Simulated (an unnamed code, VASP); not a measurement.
## One calculation of InP3, two programs

```xyz
8
Lattice="3.7112 2.2049 3.3208 -3.7151 2.2167 3.3176 0.0082 -4.3148 3.2495" Properties=species:S:1:pos:R:3 pbc="T T T"
In   -0.0081    0.0692    2.8687
In    0.0763   -0.0264    7.1546
P     2.1091   -1.0849    6.0317
P     0.1227    2.5808    6.0001
P    -1.9105   -1.1738    6.0479
P    -2.0150    1.4891    3.8911
P     2.0902    1.1499    3.6541
P    -0.0161   -2.4388    3.8200
```

Change from the starting cell: kmesh displaced: [4, 4, 4] Gamma-centred.

Alike in both runs: task single point; functional PBEsol; k mesh 4 × 4 × 4; occupations gaussian, width 0.1 eV; no spin polarisation.

|  | VASP | unnamed code |
| --- | --- | --- |
| version | VASP 6.6.1 | unnamed code |
| potentials or method | VASP PAW PBE potentials, release 64 (In_d, P), cutoff 520 eV | scalar-relativistic, plane waves, PAW |
| valence electrons in the cell | 56 | 56 |

```tsv
	VASP	unnamed code	unnamed code less VASP
gap on the k mesh at the Fermi level (eV)	none	none	-
pressure (GPa)	2.4	2.5	+0.07
traceless stress, the component that is largest in VASP (GPa)	-1.95	-1.98	-0.027
rms of the force components (eV/Å)	1.255	1.269	+0.0141
```

VASP's potentials were made for PBE, not for PBEsol. Atom by atom the forces differ by 0.018 eV/Å (rms over components). A gap of «none» marks a metal or a gap that the smearing closes. With one functional, cell and mesh, what is left measures potentials, basis and numerics.

How long it took:

|  | VASP | unnamed code |
| --- | --- | --- |
| wall time | not given | 19 s |
| run on | 1 core | 2 threads |
| processor | Intel Xeon 6975P-C | Intel Xeon at 2.5 GHz (Skylake/Cascade Lake) |
| launch command | `mpirun -np 1 vasp_std > vasp.out` | `dft run input.yaml --threads 2 --pin off --max-ram 5120MiB --backend cpu --events-out ev --progress --plain --runs-dir out` |

Each run was timed once on a shared host, so it is rough. A run may also have computed things that aren't shown. The unnamed code was a development build. These times show the scale of the cost.
